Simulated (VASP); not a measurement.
# Li3Ga4H16 (a cell with a defect) in VASP: further runs

The runs below take Li3Ga4H16 (a cell with a defect) through single point, with PBE.

Everything below comes from runs of VASP 6.6.1. Logs are shortened: lines on timing, memory, paths and dates and some standing lists are left out, and cuts for length are marked.

### Step 1. The cell of the first run

The cell holds a defect, 23 atoms: a = 6.425 Å, b = 6.929 Å, c = 6.090 Å, α = 90.00°, β = 90.00°, γ = 90.00°.

### Step 2. Single point, PBE

The input, INCAR:

```
SYSTEM = Li3Ga4H16
ALGO = Normal ; EDIFF = 1E-6
ENCUT = 520 ; GGA = PE
ISIF = 2 ; ISMEAR = -1
LASPH = .TRUE. ; LCHARG = .FALSE.
LREAL = Auto ; LWAVE = .FALSE.
NBANDS = 56 ; NELM = 100
PREC = Accurate ; SIGMA = 0.05
```

The input, KPOINTS:

```
k-points
0
G
  2 2 2
  0 0 0
```

The input, POSCAR:

```
Li3Ga4H16
1.0
   -6.4247040000      0.0000000000      0.0000000000
    0.0000000000     -6.9288670000      0.0000000000
    0.0000000000      0.0000000000      6.0896900000
Li Ga H
3 4 16
Direct
    0.0029417698      0.6361790463      0.7049619931
    0.5824392844      0.0356479638      0.6973589789
    0.5541889556      0.9130064122      0.2575336347
    0.0016343165      0.1949525081      0.6920220898
    0.0260868049      0.8338881378      0.2676655134
    0.4571572480      0.6851192266      0.7891534709
    0.5093931176      0.2810416191      0.2490767182
   -0.1717277559      0.3624546409      0.7664757976
   -0.0282347638      0.8055573877      0.5296164501
    0.0479866465      0.3483253467      1.2497352082
    0.0919886737      0.6850037676      0.0474408385
    0.6731983294      0.6170994479      0.8577940749
    0.3736825852      0.4609700258      0.2742175710
   -0.0324528570      0.2619620206      0.2839060773
    0.2678878280      0.5244724715      0.7748834506
    0.5406007810      0.8017905380      0.5519164358
    0.6612289064      0.1639229040      0.4082309609
    0.3785388401      0.8760451023      0.9002921331
    0.4294049967      0.1396620833      0.0630081334
    0.2360420029      0.2071478641      0.7065712705
    0.2163056851      0.9693936974      0.2141488319
    0.8328944026      0.9729007643      0.2504560988
    0.9180656416      0.0720608434      0.8860549552
```

Potentials or basis: VASP PAW PBE potentials, release 64 (Li_sv, Ga_d, H).

Command:

```console
$ cat potpaw_PBE.64/Li_sv/POTCAR potpaw_PBE.64/Ga_d/POTCAR potpaw_PBE.64/H/POTCAR > POTCAR
$ mpirun -np 1 vasp_std > vasp.out
```

OUTCAR:

```text
SYSTEM = Li3Ga4H16
   EDIFF = 1E-6
   ENCUT = 520
   GGA = PE
   ISIF = 2
   ISMEAR = -1
   LASPH = .TRUE.
   LREAL = Auto
   NELM = 100
   PREC = Accurate

 ion  position               nearest neighbor table
   1  0.003  0.636  0.705-   9 1.60
   2  0.582  0.036  0.697-   6 2.62
   3  0.554  0.913  0.258-   7 2.57
   4  0.002  0.195  0.692-  20 1.51  23 1.55   8 1.67
   5  0.026  0.834  0.268-  22 1.57  21 1.58   9 1.64  11 1.74
   6  0.457  0.685  0.789-  12 1.52  18 1.57  15 1.65  16 1.74   2 2.62
   7  0.509  0.281  0.249-  13 1.53  19 1.58  17 1.60   3 2.57
   8  0.828  0.362  0.766-   4 1.67
   9  0.972  0.806  0.530-   1 1.60   5 1.64
  10  0.048  0.348  0.250-  14 0.82
  11  0.092  0.685  0.047-   5 1.74
  12  0.673  0.617  0.858-   6 1.52
  13  0.374  0.461  0.274-   7 1.53
  14  0.968  0.262  0.284-  10 0.82
  15  0.268  0.524  0.775-   6 1.65
  16  0.541  0.802  0.552-   6 1.74
  17  0.661  0.164  0.408-   7 1.60
  18  0.379  0.876  0.900-   6 1.57
  19  0.429  0.140  0.063-   7 1.58
  20  0.236  0.207  0.707-   4 1.51
  21  0.216  0.969  0.214-   5 1.58
  22  0.833  0.973  0.250-   5 1.57
  23  0.918  0.072  0.886-   4 1.55

  LATTYP: Found a simple orthorhombic cell.
 ALAT       =     6.0896900000
 B/A-ratio  =     1.0550133094
 C/A-ratio  =     1.1378029095

  Lattice vectors:

 A1 = (   0.0000000000,   0.0000000000,   6.0896900000)
 A2 = (  -6.4247040000,   0.0000000000,   0.0000000000)
 A3 = (   0.0000000000,  -6.9288670000,   0.0000000000)

Analysis of symmetry for initial positions (statically):
=====================================================================
 Subroutine PRICEL returns:
 Original cell was already a primitive cell.

 Routine SETGRP: Setting up the symmetry group for a
 simple orthorhombic supercell.

 Subroutine GETGRP returns: Found  1 space group operations
 (whereof  1 operations were pure point group operations)
 out of a pool of  8 trial point group operations.

The static configuration has the point symmetry C_1 .

Analysis of symmetry for dynamics (positions and initial velocities):
=====================================================================
 Subroutine PRICEL returns:
 Original cell was already a primitive cell.

 Routine SETGRP: Setting up the symmetry group for a
 simple orthorhombic supercell.

 Subroutine GETGRP returns: Found  1 space group operations
 (whereof  1 operations were pure point group operations)
 out of a pool of  8 trial point group operations.

The dynamic configuration has the point symmetry C_1 .

 Subroutine INISYM returns: Found  1 space group operations
 (whereof  1 operations are pure point group operations),
 and found     1 'primitive' translations

----------------------------------------------------------------------------------------

                                     Primitive cell

  volume of cell :     271.0882

  direct lattice vectors                    reciprocal lattice vectors
    -6.424704000  0.000000000  0.000000000    -0.155649194  0.000000000  0.000000000
     0.000000000 -6.928867000  0.000000000     0.000000000 -0.144323740  0.000000000
     0.000000000  0.000000000  6.089690000     0.000000000  0.000000000  0.164211971

  length of vectors
     6.424704000  6.928867000  6.089690000     0.155649194  0.144323740  0.164211971

  position of ions in fractional coordinates (direct lattice)
     0.002941770  0.636179046  0.704961993
     0.582439284  0.035647964  0.697358979
     0.554188956  0.913006412  0.257533635
     0.001634317  0.194952508  0.692022090
     0.026086805  0.833888138  0.267665513
     0.457157248  0.685119227  0.789153471
[... 15 lines left out ...]
     0.832894403  0.972900764  0.250456099
     0.918065642  0.072060843  0.886054955

  ion indices of the primitive-cell ions
   primitive index   ion index
                 1           1
                 2           2
                 3           3
                 4           4
                 5           5
                 6           6
[... 15 lines left out ...]
                22          22
                23          23

----------------------------------------------------------------------------------------

 KPOINTS: k-points

Automatic generation of k-mesh.
 Grid dimensions read from file:
 generate k-points for:    2    2    2

 Generating k-lattice:

  Cartesian coordinates                     Fractional coordinates (reciprocal lattice)
    -0.077824597  0.000000000  0.000000000     0.500000000  0.000000000  0.000000000
     0.000000000 -0.072161870  0.000000000     0.000000000  0.500000000  0.000000000
     0.000000000  0.000000000  0.082105986     0.000000000  0.000000000  0.500000000

  Length of vectors
     0.077824597  0.072161870  0.082105986

  Shift w.r.t. Gamma in fractional coordinates (k-lattice)
     0.000000000  0.000000000  0.000000000

 Subroutine IBZKPT returns following result:
 ===========================================

 Found      8 irreducible k-points:

 Following reciprocal coordinates:
            Coordinates               Weight
  0.000000  0.000000  0.000000      1.000000
  0.500000  0.000000  0.000000      1.000000
  0.000000  0.500000  0.000000      1.000000
  0.500000  0.500000  0.000000      1.000000
  0.000000  0.000000  0.500000      1.000000
  0.500000  0.000000  0.500000      1.000000
  0.000000  0.500000  0.500000      1.000000
  0.500000  0.500000  0.500000      1.000000
   k-points           NKPTS =      8   k-points in BZ     NKDIM =      8   number of bands    NBANDS=     56
   number of dos      NEDOS =    301   number of ions     NIONS =     23
   total plane-waves  NPLWV = 124416
   dimension x,y,z NGX =    48 NGY =   54 NGZ =   48
   dimension x,y,z NGXF=    96 NGYF=  108 NGZF=   96
   ions per type =               3   4  16
   NGX,Y,Z   is equivalent  to a cutoff of  12.42, 12.96, 13.10 a.u.
   NGXF,Y,Z  is equivalent  to a cutoff of  24.84, 25.91, 26.21 a.u.
 SYSTEM =  Li3Ga4H16
   PREC   = accura    normal or accurate (medium, high low for compatibility)
   ISTART =      0    job   : 0-new  1-cont  2-samecut
   ICHARG =      2    charge: 1-file 2-atom 10-const
   ISPIN  =      1    spin polarized calculation?
   LNONCOLLINEAR =      F non collinear calculations
   LSORBIT =      F    spin-orbit coupling
   LASPH  =      T    aspherical Exc in radial PAW
   ENCUT  =  520.0 eV  38.22 Ry    6.18 a.u.  11.95 12.88 11.32*2*pi/ulx,y,z
   NELM   =    100;   NELMIN=  2; NELMDL= -5     # of ELM steps
   EDIFF  = 0.1E-05   stopping-criterion for ELM
   LREAL  =      T    real-space projection
   EDIFFG = 0.1E-04   stopping-criterion for IOM
   NSW    =      0    number of steps for IOM
   IBRION =     -1    ionic relax: 0-MD 1-quasi-New 2-CG
   NFREE  =      0    steps in history (QN), initial steepest desc. (CG)
   ISIF   =      2    stress and relaxation
   ISYM   =      2    0-nonsym 1-usesym 2-fastsym
   POTIM  = 0.5000    time-step for ionic-motion
   TEBEG  =    0.0;   TEEND  =   0.0 temperature during run
   PSTRESS=    0.0 pullay stress
   NELECT =      77.0000    total number of electrons
   NUPDOWN=      -1.0000    fix difference up-down
   EMIN   =  10.00;   EMAX   =-10.00  energy-range for DOS
   EFERMI =   0.00;   METHOD = LEGACY
   ISMEAR =    -1;   SIGMA  =   0.05  broadening in eV -4-tet -1-fermi 0-gaus
   EFERMI_NEDOS =   21; number of points for ismear=-14 and -15
   IALGO  =     38    algorithm
   IMIX   =      4    mixing-type and parameters
     AMIX     =   0.40;   BMIX     =  1.00
     AMIX_MAG =   1.60;   BMIX_MAG =  1.00
  volume/ion in A,a.u.               =      11.79        79.54
  Fermi-wavevector in a.u.,A,eV,Ry     =   1.076139  2.033607 15.756559  1.158074
  Thomas-Fermi vector in A             =   2.212015
   LORBIT       =      0    0 simple, 1 ext, 2 COOP (PROOUT), +10 PAW based schemes
   GGA     = PE    functional components
   LHFCALC =     F    Hartree Fock is set to
   AEXX    =    0.0000 exact exchange contribution
   IVDW    =     0    specifies the selected vdW correction
   LEPSILON=     F    determine dielectric tensor
   LRPA    =     F    only Hartree local field effects (RPA)
 non-spin polarized calculation
  energy-cutoff  :      520.00
  volume of cell :      271.09
 maximum number of plane-waves:      7336
 NGX is ok and might be reduce to    48
   NGX = 23   NGY = 25   NGZ = 23

 number of electron      77.0000012 magnetization

 Free energy of the ion-electron system (eV)
  ---------------------------------------------------
  ext. energy  EPLUGINS =         0.00000000
  ---------------------------------------------------
  free energy    TOTEN  =       -67.75262354 eV

  energy without entropy =      -67.72857238  energy(sigma->0) =      -67.74059796

 E-fermi :   1.0980     XC(G=0):  -7.6670

 val. band max:        1.0895424953   @ k =   0.0000   0.0000   0.5000
 cond. band min:       1.1506085028   @ k =   0.0000   0.0000   0.0000
 fundamental gap:      0.0610660075
 Fermi energy:         1.0979791678

 k-point     1 :       0.0000    0.0000    0.0000
  band No.  band energies     occupation
      1     -46.6787      2.00000
      2     -46.4398      2.00000
      3     -46.0185      2.00000
      4     -15.0217      2.00000
      5     -14.9075      2.00000
      6     -14.8818      2.00000
[... 42 lines left out ...]
     49       5.8767      0.00000
     50       6.0764      0.00000

 k-point     2 :       0.5000    0.0000    0.0000
  band No.  band energies     occupation
      1     -46.6787      2.00000
      2     -46.4398      2.00000
      3     -46.0185      2.00000
      4     -15.0217      2.00000
      5     -14.9075      2.00000
      6     -14.8816      2.00000
[... 42 lines left out ...]
     49       5.2012      0.00000
     50       5.5789      0.00000

 k-point     3 :       0.0000    0.5000    0.0000
  band No.  band energies     occupation
      1     -46.6787      2.00000
      2     -46.4398      2.00000
      3     -46.0185      2.00000
      4     -15.0217      2.00000
      5     -14.9075      2.00000
      6     -14.8818      2.00000
[... 254 lines left out ...]
     49       5.3824      0.00000
     50       5.6496      0.00000

 k-point     8 :       0.5000    0.5000    0.5000
  band No.  band energies     occupation
      1     -46.6787      2.00000
      2     -46.4399      2.00000
      3     -46.0185      2.00000
      4     -15.0218      2.00000
      5     -14.9075      2.00000
      6     -14.8816      2.00000
[... 42 lines left out ...]
     49       5.2295      0.00000
     50       5.4718      0.00000
 [bands above 50 left out]

------------------------ aborting loop because EDIFF is reached ----------------------------------------

  FORCE on cell =-STRESS in cart. coord.  units (eV):
  Direction    XX          YY          ZZ          XY          YZ          ZX
  --------------------------------------------------------------------------------------
  -------------------------------------------------------------------------------------
  Total       -0.2664414      5.2352929     -0.6458833     -1.9233282      1.3875259     -2.2124252
  in kB       -1.5747140     30.9414763     -3.8172806    -11.3671986      8.2005157    -13.0758111
  external PRESSURE =       8.5164939 kB  Pullay stress =       0.0000000 kB

 VOLUME and BASIS-vectors are now :
 -----------------------------------------------------------------------------
  energy-cutoff  :      520.00
  volume of cell :      271.09
      direct lattice vectors                 reciprocal lattice vectors
    -6.424704000  0.000000000  0.000000000    -0.155649194  0.000000000  0.000000000
     0.000000000 -6.928867000  0.000000000     0.000000000 -0.144323740  0.000000000
     0.000000000  0.000000000  6.089690000     0.000000000  0.000000000  0.164211971

 POSITION                                       TOTAL-FORCE (eV/Angst)
 -----------------------------------------------------------------------------------
     -0.01890     -4.40800      4.29300         0.096128      0.703418      0.890666
     -3.74200     -0.24700      4.24670        -0.048995     -0.242043      0.401526
     -3.56050     -6.32610      1.56830         0.230718      0.302787     -0.281768
     -0.01050     -1.35080      4.21420         1.193132     -0.401534      0.505130
     -0.16760     -5.77790      1.63000        -0.325716      0.351774     -0.795080
     -2.93710     -4.74710      4.80570         0.698461      0.105226     -0.824880
[... 15 lines left out ...]
     -5.35110     -6.74110      1.52520         0.405886      0.081049     -0.447816
     -5.89830     -0.49930      5.39580         0.493041      1.111935      0.239245
 -----------------------------------------------------------------------------------
    total drift:                               -0.000422      0.004528      0.007087

  FREE ENERGIE OF THE ION-ELECTRON SYSTEM (eV)
  ---------------------------------------------------
  free  energy   TOTEN  =       -67.7526235351 eV

  energy  without entropy=      -67.7285723765  energy(sigma->0) =      -67.74059796
```

It took 1.9 min on 1 thread of AMD EPYC 9R45 (Zen 5), shared host; peak memory 0.35 GiB.

What came out:

```yaml
Free_energy: -67.7526 eV
Largest_force: 1.491 eV/Å
Band_gap_on_the_k_mesh: zero (an odd number of electrons rules out a gap without spin polarisation)
```

Forces in eV/Å, atoms in the order of the input:
```
Li   0.096  0.703  0.891
Li  -0.049 -0.242  0.402
Li   0.231  0.303 -0.282
Ga   1.193 -0.402  0.505
Ga  -0.326  0.352 -0.795
Ga   0.698  0.105 -0.825
Ga   0.272 -0.055 -0.484
H   -0.725 -0.347 -0.700
H   -0.416  0.107 -0.746
H    0.969  0.978  0.233
H    0.884 -0.214  1.181
H   -0.484  0.317  0.450
H   -0.080 -0.459  0.207
H   -0.935 -1.053 -0.292
H   -0.759 -0.622 -0.263
H    0.289  0.208 -0.020
H    0.094 -0.213  0.353
H   -0.139 -0.329  0.289
H   -0.324  0.041 -0.189
H   -0.946 -0.119 -0.298
H   -0.444 -0.252  0.592
H    0.406  0.081 -0.448
H    0.493  1.112  0.239
```

Caveat: the k points lie up to 0.52 Å⁻¹ apart, too coarse for converged energies and pressures of a metal; the cutoff is under 1.25 times the usual one of these potentials, so pressure, stress and relaxed cells hold a basis-set (Pulay) error; the atoms stand as in a frame of molecular dynamics; an odd number of electrons without spin polarisation forces a metal; a magnetic or distorted state may lie lower.

### Step 3. Single point, PBE

The input, INCAR:

```
PREC = Accurate
ENCUT = 520
EDIFF = 1E-7
ISMEAR = -1
SIGMA = 0.05
LREAL = Auto
LASPH = T
NELM = 100
ALGO = Normal
ISIF = 2
LWAVE = F
LCHARG = F
GGA = PE
NBANDS = 56
```

The input, KPOINTS:

```
regular mesh
0
Gamma
  2 2 2
```

The input, POSCAR:

```
Li3Ga4H16
1.0
   -6.4247040000      0.0000000000      0.0000000000
    0.0000000000     -6.9288670000      0.0000000000
    0.0000000000      0.0000000000      6.0896900000
Li Ga H
3 4 16
Direct
   -0.0479555167      0.6153386982      0.7380671266
    0.5767269589      0.0739947815      0.6628744649
    0.5442585370      0.8285337271      0.2412438072
    0.0021012641      0.1986327635      0.6846818147
    0.0333556223      0.8366735860      0.2622136759
    0.4498573008      0.6990753322      0.7922734983
    0.5186075499      0.2694379904      0.2599475507
   -0.1194918863      0.4040343104      0.6666184978
   -0.0388500389      0.7492999938      0.5045741245
   -0.0639562539      0.3979727133      1.3371123982
   -0.0694818003      0.6323977643      0.1181505134
    0.5987668848      0.5937334343      0.9610669837
    0.2987997579      0.3408493770      0.2991121059
   -0.0649368438      0.3098630700      0.3833200048
    0.2631093977      0.5660377086      0.7007417455
    0.5220940918      0.7683218627      0.5470721827
    0.6580069681      0.2205555396      0.4603846830
    0.3913643337      0.9037408280      0.9020492012
    0.5626251420      0.1204092964      0.0619407556
    0.2190606758      0.2059932742      0.5717368208
    0.2509998904      0.9370363149      0.3064688022
    0.8374704889      0.9482647019      0.1668065205
    0.9796871576      0.0216629934      0.8161170766
```

Potentials or basis: VASP PAW PBE potentials, release 64 (Li_sv, Ga_d, H).

Command:

```console
$ cat potpaw_PBE.64/Li_sv/POTCAR potpaw_PBE.64/Ga_d/POTCAR potpaw_PBE.64/H/POTCAR > POTCAR
$ mpirun -np 1 vasp_std > vasp.out
```

Wall time 2.2 min (1 thread of AMD EPYC 9R45 (Zen 5), shared host); peak memory 0.35 GiB.

It converged, with:

```
Free energy            : -67.4219 eV
Largest force          : 4.049 eV/Å
Band gap on the k mesh : zero (an odd number of electrons rules out a gap without spin polarisation)
```

Forces in eV/Å, atoms in the order of the input:
```
Li  -0.447 -0.635  0.770
Li   0.496  0.490  0.775
Li  -0.131  0.005 -0.336
Ga  -0.495 -1.448 -0.489
Ga   1.314  1.468  0.019
Ga   0.845  0.130 -0.525
Ga   0.045 -0.116 -1.068
H    0.122  1.212  0.801
H   -0.070 -0.400 -0.449
H   -0.027 -3.414 -2.177
H   -1.108 -0.545  0.145
H   -0.255  0.090 -0.079
H    0.441 -0.428 -0.181
H   -0.094  3.489  0.825
H   -0.043 -0.164  0.478
H   -0.566 -0.261  0.148
H   -0.380  0.041  0.327
H   -0.008  0.095 -0.083
H   -0.012 -0.262  0.122
H   -0.337 -0.060  0.143
H   -0.081  0.141 -0.384
H   -0.025 -0.525  0.317
H    0.817  1.095  0.901
```

Levels at points of the mesh, in eV from the Fermi level:
| k point | band 36 | band 37 | band 38 | band 39 | band 40 | band 41 |
| --- | --- | --- | --- | --- | --- | --- |
| (0.00, 0.00, 0.00) | -3.53 | -3.27 | -2.61 | 0.18 | 0.49 | 1.34 |
| (0.50, 0.00, 0.00) | -3.37 | -3.21 | -2.72 | 0.03 | 0.31 | 1.26 |
| (0.00, 0.50, 0.00) | -3.47 | -3.25 | -2.64 | -0.16 | 0.51 | 1.58 |
| (0.50, 0.50, 0.00) | -3.35 | -3.11 | -2.46 | -0.14 | 0.44 | 1.75 |
| (0.00, 0.00, 0.50) | -3.54 | -3.14 | -2.59 | 0.09 | 0.18 | 1.80 |
| (0.50, 0.00, 0.50) | -3.11 | -2.99 | -2.43 | -0.15 | 0.73 | 2.22 |
| (0.00, 0.50, 0.50) | -3.49 | -3.06 | -2.68 | -0.02 | 0.58 | 1.78 |
| (0.50, 0.50, 0.50) | -3.21 | -2.93 | -2.35 | 0.39 | 0.92 | 1.58 |

Caveat: the k points lie up to 0.52 Å⁻¹ apart, too coarse for converged energies and pressures of a metal; the cutoff is under 1.25 times the usual one of these potentials, so pressure, stress and relaxed cells hold a basis-set (Pulay) error; the atoms stand as in a frame of molecular dynamics; an odd number of electrons without spin polarisation forces a metal; a magnetic or distorted state may lie lower.

The gap in the log of VASP goes by the Fermi energy; the results here count the filled bands.